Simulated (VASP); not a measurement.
# Al6N in VASP: a series of runs

Runs on Al6N. Level: PBE. Tasks: single point.

Program: VASP 6.6.1. These are calculated values, not measurements. Logs are shortened: lines on timing, memory, paths and dates and some standing lists are left out, and cuts for length are marked.

### Step 1. The cell of the first run

The cell holds a slab with vacuum, 14 atoms: a = 5.714 Å, b = 5.714 Å, c = 22.175 Å, α = 90.00°, β = 90.00°, γ = 90.00°.

### Step 2. Single point, PBE

Contents of INCAR:

```
SYSTEM = Al6N
PREC = Accurate ; ENCUT = 520
EDIFF = 1E-7 ; ISMEAR = 0
SIGMA = 0.1 ; LREAL = .FALSE.
LASPH = .TRUE. ; NELM = 60
ALGO = Fast ; ISIF = 2
LWAVE = .FALSE. ; LCHARG = .FALSE.
LDIPOL = .TRUE. ; IDIPOL = 3
DIPOL = 0.5 0.5 0.293 ; GGA = PE
NBANDS = 36
```

Contents of KPOINTS:

```
Automatic mesh
0
G
  5 5 1
  0 0 0
```

Contents of POSCAR:

```
Al6N
1.0
    5.7143028096      0.0000000000      0.0000000000
    0.0000000000      5.7143028096      0.0000000000
    0.0000000000      0.0000000000     22.1750227687
Al N
12 2
Direct
    0.2500000000      0.2500000000      0.1803831293
    0.2500000000      0.7500000000      0.1803831293
    0.7500000000      0.2500000000      0.1803831293
    0.7500000000      0.7500000000      0.1803831293
    0.0000000000      0.0000000000      0.2744094920
    0.0000000000      0.5000000000      0.2744094920
    0.5000000000      0.0000000000      0.2744094920
    0.5000000000      0.5000000000      0.2744094920
    0.2500000000      0.2500000000      0.3686590473
    0.2500000000      0.7500000000      0.3686590473
    0.7500000000      0.2500000000      0.3686590473
    0.7500000000      0.7500000000      0.3686590473
    0.4125002618      0.5000000000      0.4047356732
    0.5874997382      0.5000000000      0.4047356732
```

Potentials or basis: VASP PAW PBE potentials, release 64 (Al, N).

The run is started by

```bash
cat potpaw_PBE.64/Al/POTCAR potpaw_PBE.64/N/POTCAR > POTCAR
mpirun -np 1 vasp_std > vasp.out
```

OUTCAR:

```text
SYSTEM = Al6N
   PREC = Accurate
   ENCUT = 520
   EDIFF = 1E-7
   ISMEAR = 0
   LREAL = .FALSE.
   LASPH = .TRUE.
   NELM = 60
   ISIF = 2
   GGA = PE

 ion  position               nearest neighbor table
   1  0.250  0.250  0.180-   2 2.86   3 2.86   2 2.86   3 2.86   7 2.90   8 2.90   5 2.90   6 2.90

   2  0.250  0.750  0.180-   1 2.86   4 2.86   1 2.86   4 2.86   7 2.90   8 2.90   5 2.90   6 2.90

   3  0.750  0.250  0.180-   1 2.86   4 2.86   4 2.86   1 2.86   7 2.90   8 2.90   5 2.90   6 2.90

   4  0.750  0.750  0.180-   2 2.86   3 2.86   3 2.86   2 2.86   7 2.90   8 2.90   5 2.90   6 2.90

   5  0.000  0.000  0.274-   6 2.86   7 2.86   6 2.86   7 2.86   1 2.90   2 2.90   3 2.90   4 2.90
                            11 2.91  12 2.91   9 2.91  10 2.91
   6  0.000  0.500  0.274-   5 2.86   8 2.86   5 2.86   8 2.86   1 2.90   2 2.90   3 2.90   4 2.90
                            11 2.91  12 2.91   9 2.91  10 2.91
   7  0.500  0.000  0.274-   5 2.86   8 2.86   8 2.86   5 2.86   1 2.90   2 2.90   3 2.90   4 2.90
                            11 2.91  12 2.91   9 2.91  10 2.91
   8  0.500  0.500  0.274-   6 2.86   7 2.86   7 2.86   6 2.86   1 2.90   2 2.90   3 2.90   4 2.90
                            11 2.91  12 2.91   9 2.91  10 2.91
   9  0.250  0.250  0.369-  13 1.88  14 2.53  10 2.86  11 2.86  10 2.86  11 2.86   7 2.91   8 2.91
                             5 2.91   6 2.91
  10  0.250  0.750  0.369-  13 1.88  14 2.53   9 2.86  12 2.86   9 2.86  12 2.86   7 2.91   8 2.91
                             5 2.91   6 2.91
  11  0.750  0.250  0.369-  14 1.88  13 2.53   9 2.86  12 2.86  12 2.86   9 2.86   7 2.91   8 2.91
                             5 2.91   6 2.91
  12  0.750  0.750  0.369-  14 1.88  13 2.53  10 2.86  11 2.86  11 2.86  10 2.86   7 2.91   8 2.91
                             5 2.91   6 2.91
  13  0.413  0.500  0.405-  14 1.00  10 1.88   9 1.88  12 2.53  11 2.53
  14  0.587  0.500  0.405-  13 1.00  12 1.88  11 1.88  10 2.53   9 2.53

  LATTYP: Found a simple tetragonal cell.
 ALAT       =     5.7143028096
 C/A-ratio  =     3.8806173750

  Lattice vectors:

 A1 = (   5.7143028096,   0.0000000000,   0.0000000000)
 A2 = (   0.0000000000,   5.7143028096,   0.0000000000)
 A3 = (   0.0000000000,   0.0000000000,  22.1750227687)

Analysis of symmetry for initial positions (statically):
=====================================================================
 Subroutine PRICEL returns:
 Original cell was already a primitive cell.

 Routine SETGRP: Setting up the symmetry group for a
 simple tetragonal supercell.

 Subroutine GETGRP returns: Found  4 space group operations
 (whereof  4 operations were pure point group operations)
 out of a pool of 16 trial point group operations.

The static configuration has the point symmetry C_2v.

Analysis of symmetry for dynamics (positions and initial velocities):
=====================================================================
 Subroutine PRICEL returns:
 Original cell was already a primitive cell.

 Routine SETGRP: Setting up the symmetry group for a
 simple tetragonal supercell.

 Subroutine GETGRP returns: Found  4 space group operations
 (whereof  4 operations were pure point group operations)
 out of a pool of 16 trial point group operations.

The dynamic configuration has the point symmetry C_2v.

 Subroutine INISYM returns: Found  4 space group operations
 (whereof  4 operations are pure point group operations),
 and found     1 'primitive' translations

----------------------------------------------------------------------------------------

                                     Primitive cell

  volume of cell :     724.0867

  direct lattice vectors                    reciprocal lattice vectors
     5.714302810  0.000000000  0.000000000     0.174999476  0.000000000  0.000000000
     0.000000000  5.714302810  0.000000000     0.000000000  0.174999476  0.000000000
     0.000000000  0.000000000 22.175022769     0.000000000  0.000000000  0.045095782

  length of vectors
     5.714302810  5.714302810 22.175022769     0.174999476  0.174999476  0.045095782

  position of ions in fractional coordinates (direct lattice)
     0.250000000  0.250000000  0.180383129
     0.250000000  0.750000000  0.180383129
     0.750000000  0.250000000  0.180383129
     0.750000000  0.750000000  0.180383129
     0.000000000  0.000000000  0.274409492
     0.000000000  0.500000000  0.274409492
     0.500000000  0.000000000  0.274409492
     0.500000000  0.500000000  0.274409492
     0.250000000  0.250000000  0.368659047
     0.250000000  0.750000000  0.368659047
     0.750000000  0.250000000  0.368659047
     0.750000000  0.750000000  0.368659047
     0.412500262  0.500000000  0.404735673
     0.587499738  0.500000000  0.404735673

  ion indices of the primitive-cell ions
   primitive index   ion index
                 1           1
                 2           2
                 3           3
                 4           4
                 5           5
                 6           6
                 7           7
                 8           8
                 9           9
                10          10
                11          11
                12          12
                13          13
                14          14

----------------------------------------------------------------------------------------

 KPOINTS: Automatic mesh

Automatic generation of k-mesh.
 Grid dimensions read from file:
 generate k-points for:    5    5    1

 Generating k-lattice:

  Cartesian coordinates                     Fractional coordinates (reciprocal lattice)
     0.034999895  0.000000000  0.000000000     0.200000000  0.000000000  0.000000000
     0.000000000  0.034999895  0.000000000     0.000000000  0.200000000  0.000000000
     0.000000000  0.000000000  0.045095782     0.000000000  0.000000000  1.000000000

  Length of vectors
     0.034999895  0.034999895  0.045095782

  Shift w.r.t. Gamma in fractional coordinates (k-lattice)
     0.000000000  0.000000000  0.000000000

 Subroutine IBZKPT returns following result:
 ===========================================

 Found      9 irreducible k-points:

 Following reciprocal coordinates:
            Coordinates               Weight
  0.000000  0.000000  0.000000      1.000000
  0.200000  0.000000  0.000000      2.000000
  0.000000  0.200000  0.000000      2.000000
  0.400000  0.000000  0.000000      2.000000
  0.000000  0.400000  0.000000      2.000000
  0.200000  0.200000  0.000000      4.000000
  0.400000  0.200000  0.000000      4.000000
 -0.200000  0.400000  0.000000      4.000000
  0.400000  0.400000  0.000000      4.000000
   k-points           NKPTS =      9   k-points in BZ     NKDIM =      9   number of bands    NBANDS=     36
   number of dos      NEDOS =    301   number of ions     NIONS =     14
   total plane-waves  NPLWV = 296352
   dimension x,y,z NGX =    42 NGY =   42 NGZ =  168
   dimension x,y,z NGXF=    84 NGYF=   84 NGZF=  336
   ions per type =              12   2
   NGX,Y,Z   is equivalent  to a cutoff of  12.22, 12.22, 12.59 a.u.
   NGXF,Y,Z  is equivalent  to a cutoff of  24.44, 24.44, 25.19 a.u.
 SYSTEM =  Al6N
   PREC   = accura    normal or accurate (medium, high low for compatibility)
   ISTART =      0    job   : 0-new  1-cont  2-samecut
   ICHARG =      2    charge: 1-file 2-atom 10-const
   ISPIN  =      1    spin polarized calculation?
   LNONCOLLINEAR =      F non collinear calculations
   LSORBIT =      F    spin-orbit coupling
   LASPH  =      T    aspherical Exc in radial PAW
   ENCUT  =  520.0 eV  38.22 Ry    6.18 a.u.  10.62 10.62 41.23*2*pi/ulx,y,z
   NELM   =     60;   NELMIN=  2; NELMDL= -5     # of ELM steps
   EDIFF  = 0.1E-06   stopping-criterion for ELM
   LREAL  =      F    real-space projection
   EDIFFG = 0.1E-05   stopping-criterion for IOM
   NSW    =      0    number of steps for IOM
   IBRION =     -1    ionic relax: 0-MD 1-quasi-New 2-CG
   NFREE  =      0    steps in history (QN), initial steepest desc. (CG)
   ISIF   =      2    stress and relaxation
   ISYM   =      2    0-nonsym 1-usesym 2-fastsym
   POTIM  = 0.5000    time-step for ionic-motion
   TEBEG  =    0.0;   TEEND  =   0.0 temperature during run
   PSTRESS=    0.0 pullay stress
   NELECT =      46.0000    total number of electrons
   NUPDOWN=      -1.0000    fix difference up-down
   EMIN   =  10.00;   EMAX   =-10.00  energy-range for DOS
   EFERMI =   0.00;   METHOD = LEGACY
   ISMEAR =     0;   SIGMA  =   0.10  broadening in eV -4-tet -1-fermi 0-gaus
   EFERMI_NEDOS =   21; number of points for ismear=-14 and -15
   IALGO  =     68    algorithm
   IMIX   =      4    mixing-type and parameters
     AMIX     =   0.40;   BMIX     =  1.00
     AMIX_MAG =   1.60;   BMIX_MAG =  1.00
  volume/ion in A,a.u.               =      51.72       349.03
  Fermi-wavevector in a.u.,A,eV,Ry     =   0.653227  1.234419  5.805675  0.426705
  Thomas-Fermi vector in A             =   1.723399
   LORBIT       =      0    0 simple, 1 ext, 2 COOP (PROOUT), +10 PAW based schemes
   GGA     = PE    functional components
   LHFCALC =     F    Hartree Fock is set to
   AEXX    =    0.0000 exact exchange contribution
   IVDW    =     0    specifies the selected vdW correction
   LEPSILON=     F    determine dielectric tensor
   LRPA    =     F    only Hartree local field effects (RPA)
 non-spin polarized calculation
 RMM-DIIS sequential band-by-band and
 Gauss-broadening in eV      SIGMA  =   0.10
  energy-cutoff  :      520.00
  volume of cell :      724.09
 maximum number of plane-waves:     19529
   NGX = 21   NGY = 21   NGZ = 83

 dipolmoment           0.000000      0.000000      0.040450 electrons x Angstroem

 number of electron      45.9999998 magnetization

 dipolmoment           0.000000      0.000000     -0.086255 electrons x Angstroem

 Free energy of the ion-electron system (eV)
  ---------------------------------------------------
  ext. energy  EPLUGINS =         0.00000000
  ---------------------------------------------------
  free energy    TOTEN  =       -52.03730500 eV

  energy without entropy =      -52.00599590  energy(sigma->0) =      -52.02165045

 E-fermi :  -0.5771     XC(G=0):  -3.8562

 val. band max:       -0.6022933923   @ k =   0.0000   0.0000   0.0000
 cond. band min:      -0.5770987194   @ k =   0.2000   0.0000   0.0000
 fundamental gap:      0.0251946729
 Fermi energy:        -0.5771274214

 k-point     1 :       0.0000    0.0000    0.0000
  band No.  band energies     occupation
      1     -27.6363      2.00000
      2     -12.9490      2.00000
      3     -12.2279      2.00000
      4     -11.9849      2.00000
      5     -10.2800      2.00000
      6      -9.7253      2.00000
[... 27 lines left out ...]
     34       2.0855      0.00000
     35       2.3566      0.00000

 k-point     2 :       0.2000    0.0000    0.0000
  band No.  band energies     occupation
      1     -27.6364      2.00000
      2     -13.0022      2.00000
      3     -12.1572      2.00000
      4     -11.9795      2.00000
      5     -10.1385      2.00000
      6      -9.6623      2.00000
[... 27 lines left out ...]
     34       2.3860      0.00000
     35       2.8798      0.00000
[... 226 lines left out ...]
     34       2.8549      0.00000
     35       3.2346      0.00000

 k-point     9 :       0.4000    0.4000    0.0000
  band No.  band energies     occupation
      1     -27.6358      2.00000
      2     -13.0509      2.00000
      3     -12.0552      2.00000
      4     -11.9852      2.00000
      5      -9.5680      2.00000
      6      -9.0195      2.00000
[... 27 lines left out ...]
     34       2.5372      0.00000
     35       2.6389      0.00000
 [bands above 35 left out]

------------------------ aborting loop because EDIFF is reached ----------------------------------------

 vacuum level on the upper side and lower side of the slab       (xc-potential included)        -0.264         0.188

  FORCE on cell =-STRESS in cart. coord.  units (eV):
  Direction    XX          YY          ZZ          XY          YZ          ZX
  --------------------------------------------------------------------------------------
  -------------------------------------------------------------------------------------
  Total       43.6941392      1.9820149      3.8309221      0.0000000      0.0000000      0.0000000
  in kB       96.6814588      4.3855788      8.4766319      0.0000000      0.0000000      0.0000000
  external PRESSURE =      36.5145565 kB  Pullay stress =       0.0000000 kB

 VOLUME and BASIS-vectors are now :
 -----------------------------------------------------------------------------
  energy-cutoff  :      520.00
  volume of cell :      724.09
      direct lattice vectors                 reciprocal lattice vectors
     5.714302810  0.000000000  0.000000000     0.174999476  0.000000000  0.000000000
     0.000000000  5.714302810  0.000000000     0.000000000  0.174999476  0.000000000
     0.000000000  0.000000000 22.175022769     0.000000000  0.000000000  0.045095782

 POSITION                                       TOTAL-FORCE (eV/Angst)
 -----------------------------------------------------------------------------------
      1.42858      1.42858      4.00000         0.007971      0.018661     -0.022674
      1.42858      4.28573      4.00000         0.007971     -0.018661     -0.022674
      4.28573      1.42858      4.00000        -0.007971      0.018661     -0.022674
      4.28573      4.28573      4.00000        -0.007971     -0.018661     -0.022674
      0.00000      0.00000      6.08504         0.000000     -0.000000     -0.055536
      0.00000      2.85715      6.08504         0.000000     -0.000000      0.101384
      2.85715      0.00000      6.08504         0.000000     -0.000000      0.265282
      2.85715      2.85715      6.08504         0.000000     -0.000000     -0.567870
      1.42858      1.42858      8.17502        -2.004614     -1.881511     -0.873903
      1.42858      4.28573      8.17502        -2.004614      1.881511     -0.873903
      4.28573      1.42858      8.17502         2.004614     -1.881511     -0.873903
      4.28573      4.28573      8.17502         2.004614      1.881511     -0.873903
      2.35715      2.85715      8.97502       -43.820711     -0.000000      1.921523
      3.35715      2.85715      8.97502        43.820711     -0.000000      1.921523
 -----------------------------------------------------------------------------------
    total drift:                                0.000000      0.000000      0.000480

  FREE ENERGIE OF THE ION-ELECTRON SYSTEM (eV)
  ---------------------------------------------------
  free  energy   TOTEN  =       -52.0373049964 eV

  energy  without entropy=      -52.0059958969  energy(sigma->0) =      -52.02165045

 vacuum level on the upper side and lower side of the slab         3.327         3.786
```

Wall time 11 min (1 thread of Oxide Virtual Turin-like, shared host); peak memory 0.65 GiB.

What came out:

```yaml
Free_energy: -52.0373 eV
Largest_force: 43.863 eV/Å
Band_gap_on_the_k_mesh: zero (bands 23 and 24 overlap by 0.53 eV)
```

Forces on the atoms (eV/Å):
```
Al    0.008   0.019  -0.023
Al    0.008  -0.019  -0.023
Al   -0.008   0.019  -0.023
Al   -0.008  -0.019  -0.023
Al    0.000   0.000  -0.056
Al    0.000   0.000   0.101
Al    0.000   0.000   0.265
Al    0.000   0.000  -0.568
Al   -2.005  -1.882  -0.874
Al   -2.005   1.882  -0.874
Al    2.005  -1.882  -0.874
Al    2.005   1.882  -0.874
N   -43.821   0.000   1.922
N    43.821   0.000   1.922
```

Levels at points of the mesh, in eV from the Fermi level:
```tsv
k point	band 21	band 22	band 23	band 24	band 25	band 26
(0.00, 0.00, 0.00)	-0.54	-0.50	-0.37	-0.29	-0.12	-0.03
```

Caveat: the standard files for N, O and F lose accuracy on very short bonds.

### Step 3. Single point, PBE

Contents of INCAR:

```
SYSTEM = Al6N
  PREC = Accurate
  ENCUT = 520
  EDIFF = 1E-7
  ISMEAR = 0
  SIGMA = 0.1
  LREAL = .FALSE.
  LASPH = .TRUE.
  NELM = 100
  ALGO = Fast
  ISIF = 2
  LWAVE = .FALSE.
  LCHARG = .FALSE.
  LDIPOL = .TRUE.
  IDIPOL = 3
  DIPOL = 0.5 0.5 0.297
  GGA = PE
  NBANDS = 36
```

Contents of KPOINTS:

```
regular mesh
0
G
  5 5 1
  0 0 0
```

POSCAR: that of step 2 with these lines changed.

```diff
@@ -20,3 +20,3 @@
     0.7500000000      0.7500000000      0.3686590473
-    0.4125002618      0.5000000000      0.4047356732
-    0.5874997382      0.5000000000      0.4047356732
+    0.4125002618      0.5000000000      0.4335969739
+    0.5874997382      0.5000000000      0.4335969739
```

Potentials or basis: VASP PAW PBE potentials, release 64 (Al, N).

The run is started by

```bash
cat potpaw_PBE.64/Al/POTCAR potpaw_PBE.64/N/POTCAR > POTCAR
mpirun -np 1 vasp_std > vasp.out
```

Wall time 9.6 min (1 thread of Oxide Virtual Turin-like, shared host); peak memory 0.65 GiB.

The run converged. Its results:

* Free energy: -53.7059 eV
* Largest force: 35.306 eV/Å
* Band gap on the k mesh: zero (bands 23 and 24 overlap by 0.79 eV)

Forces in eV/Å, atoms in the order of the input:
```
Al   -0.062  -0.068  -0.013
Al   -0.062   0.068  -0.013
Al    0.062  -0.068  -0.013
Al    0.062   0.068  -0.013
Al    0.000   0.000   0.001
Al    0.000   0.000  -0.009
Al    0.000   0.000  -0.057
Al    0.000   0.000   0.270
Al   -0.882  -0.928  -0.598
Al   -0.882   0.928  -0.598
Al    0.882  -0.928  -0.598
Al    0.882   0.928  -0.598
N   -35.288   0.000   1.120
N    35.288   0.000   1.120
```

Levels at points of the mesh, in eV from the Fermi level:
| k point | band 21 | band 22 | band 23 | band 24 | band 25 | band 26 |
| --- | --- | --- | --- | --- | --- | --- |
| (0.00, 0.00, 0.00) | -0.71 | -0.70 | -0.50 | -0.32 | -0.24 | -0.09 |

Caveat: the standard files for N, O and F lose accuracy on very short bonds.

The gap in the log of VASP goes by the Fermi energy; the results here count the filled bands.